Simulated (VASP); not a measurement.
# Zr5N (Cmmm) in VASP: single point with PBE

Aim: the single point of Zr5N with PBE.

Program: VASP 6.6.1. These are calculated values, not measurements. Logs are shortened: lines on timing, memory, paths and dates and some standing lists are left out, and cuts for length are marked.

## 1. The cell of the first run

The structure is orthorhombic, space group Cmmm (No. 65). Conventional cell: a = 3.327 Å, b = 11.252 Å, c = 7.290 Å, α = 90.00°, β = 90.00°, γ = 90.00°. Within 2.8 Å of Zr (site symmetry m) lie 1 N at 2.13 Å. Zr (site symmetry mmm) has 10 Zr at 3.06 to 3.33 Å and 4 N at 4.01 Å within 4.1 Å. Within 2.8 Å of N (site symmetry mmm) lie 4 Zr at 2.13 Å.

The cell was generated, and may not be a known phase.

## 2. Single point, PBE, collinear spin

The input, INCAR:

```
PREC = Accurate ; ENCUT = 520
EDIFF = 1E-7 ; ISMEAR = 0
SIGMA = 0.1 ; LREAL = F
LASPH = T ; NELM = 150
ALGO = Normal ; ISIF = 2
LWAVE = F ; LCHARG = T
ISPIN = 2 ; MAGMOM = 1 1 1 1 1 0
LORBIT = 11 ; LMAXMIX = 4
GGA = PE ; LELF = T
LVHAR = T ; NBANDS = 46
```

The input, KPOINTS:

```
regular mesh
0
Gamma
  6 6 4
```

The input, POSCAR:

```
Zr5N
1.0
    1.6637289223     -5.6260196829      0.0000000000
    1.6637289223      5.6260196829      0.0000000000
    0.0000000000      0.0000000000      7.2901995938
Zr N
5 1
Direct
    0.8689376076      0.1310623924      0.2115965652
    0.1310623924      0.8689376076      0.2115965652
    0.1310623924      0.8689376076      0.7884034348
    0.8689376076      0.1310623924      0.7884034348
    0.5000000000      0.5000000000      0.5000000000
    0.0000000000      0.0000000000      0.0000000000
```

Potentials or basis: VASP PAW PBE potentials, release 64 (Zr_sv, N).

Started as:

```bash
$ cat potpaw_PBE.64/Zr_sv/POTCAR potpaw_PBE.64/N/POTCAR > POTCAR
$ mpirun -np 1 vasp_std > vasp.out
```

OUTCAR:

```text
PREC = Accurate
   ENCUT = 520
   EDIFF = 1E-7
   ISMEAR = 0
   LREAL = F
   LASPH = T
   NELM = 150
   ISIF = 2
   ISPIN = 2
   LORBIT = 11
   GGA = PE

 ion  position               nearest neighbor table
   1  0.869  0.131  0.212-   6 2.13   2 2.95   5 3.06   5 3.06   4 3.09   2 3.15   2 3.15
   2  0.131  0.869  0.212-   6 2.13   1 2.95   5 3.06   5 3.06   3 3.09   1 3.15   1 3.15
   3  0.131  0.869  0.788-   6 2.13   4 2.95   5 3.06   5 3.06   2 3.09   4 3.15   4 3.15
   4  0.869  0.131  0.788-   6 2.13   3 2.95   5 3.06   5 3.06   1 3.09   3 3.15   3 3.15
   5  0.500  0.500  0.500-   2 3.06   3 3.06   1 3.06   4 3.06   2 3.06   3 3.06   1 3.06   4 3.06

   6  0.000  0.000  0.000-   1 2.13   2 2.13   3 2.13   4 2.13

  LATTYP: Found a base centered orthorhombic cell.
 ALAT       =     3.3274578446
 B/A-ratio  =     3.3815723268
 C/A-ratio  =     2.1909216989

  Lattice vectors:

 A1 = (   1.6637289223,  -5.6260196829,   0.0000000000)
 A2 = (   1.6637289223,   5.6260196829,   0.0000000000)
 A3 = (   0.0000000000,   0.0000000000,   7.2901995938)

Analysis of symmetry for initial positions (statically):
=====================================================================
 Subroutine PRICEL returns:
 Original cell was already a primitive cell.

 Routine SETGRP: Setting up the symmetry group for a
 base centered orthorhombic supercell.

 Subroutine GETGRP returns: Found  8 space group operations
 (whereof  8 operations were pure point group operations)
 out of a pool of  8 trial point group operations.

The static configuration has the point symmetry D_2h.

Analysis of symmetry for dynamics (positions and initial velocities):
=====================================================================
 Subroutine PRICEL returns:
 Original cell was already a primitive cell.

 Routine SETGRP: Setting up the symmetry group for a
 base centered orthorhombic supercell.

 Subroutine GETGRP returns: Found  8 space group operations
 (whereof  8 operations were pure point group operations)
 out of a pool of  8 trial point group operations.

The dynamic configuration has the point symmetry D_2h.

Analysis of structural, dynamic, and magnetic symmetry:
=====================================================================
 Subroutine PRICEL returns:
 Original cell was already a primitive cell.

 Routine SETGRP: Setting up the symmetry group for a
 base centered orthorhombic supercell.

 Subroutine GETGRP returns: Found  8 space group operations
 (whereof  8 operations were pure point group operations)
 out of a pool of  8 trial point group operations.
[... 147 lines left out ...]

 number of electron      65.0000001 magnetization       0.0000238

 number of electron      65.0000001 magnetization      -0.0000371

 Free energy of the ion-electron system (eV)
  ---------------------------------------------------
  ext. energy  EPLUGINS =         0.00000000
  ---------------------------------------------------
  free energy    TOTEN  =       -51.21438607 eV

  energy without entropy =      -51.18747721  energy(sigma->0) =      -51.20093164

 E-fermi :   7.4510     XC(G=0): -10.5161

 val. band max:        7.4425039557   @ k =   0.5000   0.1667   0.5000
 cond. band min:       7.4594878081   @ k =  -0.3333   0.3333   0.2500
 fundamental gap:      0.0169838524
 Fermi energy:         7.4510257349

 spin component 1

 k-point     1 :       0.0000    0.0000    0.0000
  band No.  band energies     occupation
      1     -41.3413      1.00000
      2     -41.2897      1.00000
      3     -41.2096      1.00000
      4     -41.1704      1.00000
      5     -40.7268      1.00000
      6     -19.9583      1.00000
[... 1117 lines left out ...]
     43      10.3447      0.00000
     44      10.5541      0.00000

 [... further k-points ...]

 spin component 2

 k-point     1 :       0.0000    0.0000    0.0000
  band No.  band energies     occupation
      1     -41.3413      1.00000
      2     -41.2897      1.00000
      3     -41.2096      1.00000
      4     -41.1704      1.00000
      5     -40.7268      1.00000
      6     -19.9583      1.00000
[... 1117 lines left out ...]
     43      10.3447      0.00000
     44      10.5541      0.00000

 [... further k-points ...]

 [bands above 44 left out]

------------------------ aborting loop because EDIFF is reached ----------------------------------------

  FORCE on cell =-STRESS in cart. coord.  units (eV):
  Direction    XX          YY          ZZ          XY          YZ          ZX
  --------------------------------------------------------------------------------------
  -------------------------------------------------------------------------------------
  Total       -0.2569972      0.1782552      0.2384541     -0.0000000      0.0000000      0.0000000
  in kB       -3.0170720      2.0926639      2.7993820     -0.0000000      0.0000000      0.0000000
  external PRESSURE =       0.6249913 kB  Pullay stress =       0.0000000 kB

 VOLUME and BASIS-vectors are now :
 -----------------------------------------------------------------------------
  energy-cutoff  :      520.00
  volume of cell :      136.48
      direct lattice vectors                 reciprocal lattice vectors
     1.663728922 -5.626019683  0.000000000     0.300529728 -0.088872778  0.000000000
     1.663728922  5.626019683  0.000000000     0.300529728  0.088872778  0.000000000
     0.000000000  0.000000000  7.290199594     0.000000000  0.000000000  0.137170456

 POSITION                                       TOTAL-FORCE (eV/Angst)
 -----------------------------------------------------------------------------------
      1.66373     -4.15130      1.54258        -0.000000      0.026977     -0.010786
      1.66373      4.15130      1.54258        -0.000000     -0.026977     -0.010786
      1.66373      4.15130      5.74762        -0.000000     -0.026977      0.010786
      1.66373     -4.15130      5.74762        -0.000000      0.026977      0.010786
      1.66373      0.00000      3.64510        -0.000000      0.000000      0.000000
      0.00000      0.00000      0.00000         0.000000     -0.000000      0.000000
 -----------------------------------------------------------------------------------
    total drift:                                0.000000     -0.000000      0.000000

  FREE ENERGIE OF THE ION-ELECTRON SYSTEM (eV)
  ---------------------------------------------------
  free  energy   TOTEN  =       -51.2143860651 eV

  energy  without entropy=      -51.1874772097  energy(sigma->0) =      -51.20093164

 total charge

# of ion       s       p       d       tot
------------------------------------------
    1        2.229   5.960   1.679   9.867
    2        2.229   5.960   1.679   9.867
    3        2.229   5.960   1.679   9.867
    4        2.229   5.960   1.679   9.867
    5        2.244   5.945   1.747   9.935
    6        1.272   2.446   0.000   3.719
--------------------------------------------------
tot         12.431  32.230   8.461  53.122

 magnetization (x)

# of ion       s       p       d       tot
------------------------------------------
    1        0.000  -0.000   0.000   0.000
    2        0.000  -0.000   0.000   0.000
    3        0.000  -0.000   0.000   0.000
    4        0.000  -0.000   0.000   0.000
    5       -0.000  -0.000  -0.000  -0.000
    6       -0.000  -0.000   0.000  -0.000
--------------------------------------------------
tot          0.000  -0.000   0.000   0.000
```

stdout:

```text
POSCAR found type information on POSCAR ZrN
 POSCAR found :  2 types and       6 ions
 scaLAPACK will be used
 LDA part: xc-table for (Slater+PW92), standard interpolation
 POSCAR, INCAR and KPOINTS ok, starting setup
 FFT: planning ... GRIDC
 FFT: planning ... GRID_SOFT
 FFT: planning ... GRID
 WAVECAR not read
 entering main loop
```

It took 27 min on 1 thread of AMD EPYC (Zen 3), shared host; peak memory 0.62 GiB.

Results:

```
Free energy                                           : -51.2144 eV
Pressure                                              : 0.1 GPa
Largest force                                         : 0.029 eV/Å
Net moment                                            : 0.00 μB per cell
Valence electrons inside the program's atomic spheres : Zr 9.87, 9.94 (each value once); N 3.72
```

Forces in eV/Å, atoms in the order of the input:
```
Zr   0.000  0.027 -0.011
Zr   0.000 -0.027 -0.011
Zr   0.000 -0.027  0.011
Zr   0.000  0.027  0.011
Zr   0.000  0.000  0.000
N    0.000  0.000  0.000
```

Stress tensor (GPa, compression positive):
```
-0.30  0.00  0.00
 0.00  0.21  0.00
 0.00  0.00  0.28
```

Levels at points of the mesh, in eV from the Fermi level:
Spin up:
| k point | band 28 | band 29 | band 30 | band 31 | band 32 | band 33 | band 34 | band 35 | band 36 | band 37 |
| --- | --- | --- | --- | --- | --- | --- | --- | --- | --- | --- |
| (0.00, 0.00, 0.00) | -1.85 | -1.57 | -1.54 | -0.77 | 0.31 | 0.31 | 0.85 | 0.93 | 1.03 | 1.67 |
| (0.50, 0.00, 0.00) | -1.18 | -1.08 | -0.86 | -0.58 | -0.54 | -0.43 | 0.53 | 0.75 | 1.00 | 1.14 |
| (0.50, 0.50, 0.00) | -1.87 | -1.51 | -1.10 | -0.99 | 0.17 | 0.31 | 0.34 | 0.97 | 1.07 | 1.45 |
| (0.00, 0.00, 0.50) | -1.83 | -1.64 | -1.08 | -1.05 | -0.19 | 0.78 | 1.02 | 1.39 | 1.45 | 1.58 |
| (0.50, 0.00, 0.50) | -1.32 | -1.12 | -0.75 | -0.60 | -0.48 | 0.22 | 0.72 | 0.82 | 0.86 | 1.18 |
| (0.50, 0.50, 0.50) | -2.18 | -1.97 | -0.48 | -0.39 | -0.20 | -0.10 | 0.16 | 0.52 | 0.76 | 1.08 |
Spin down:
```csv
k point,band 29,band 30,band 31,band 32,band 33,band 34,band 35,band 36
"(0.00, 0.00, 0.00)",-1.57,-1.54,-0.77,0.31,0.31,0.85,0.93,1.03
"(0.50, 0.00, 0.00)",-1.08,-0.86,-0.58,-0.54,-0.43,0.53,0.75,1.00
"(0.50, 0.50, 0.00)",-1.51,-1.10,-0.99,0.17,0.31,0.34,0.97,1.07
"(0.00, 0.00, 0.50)",-1.64,-1.08,-1.05,-0.19,0.78,1.02,1.39,1.45
"(0.50, 0.00, 0.50)",-1.12,-0.75,-0.60,-0.48,0.22,0.72,0.82,0.86
"(0.50, 0.50, 0.50)",-1.97,-0.48,-0.39,-0.20,-0.10,0.16,0.52,0.76
```
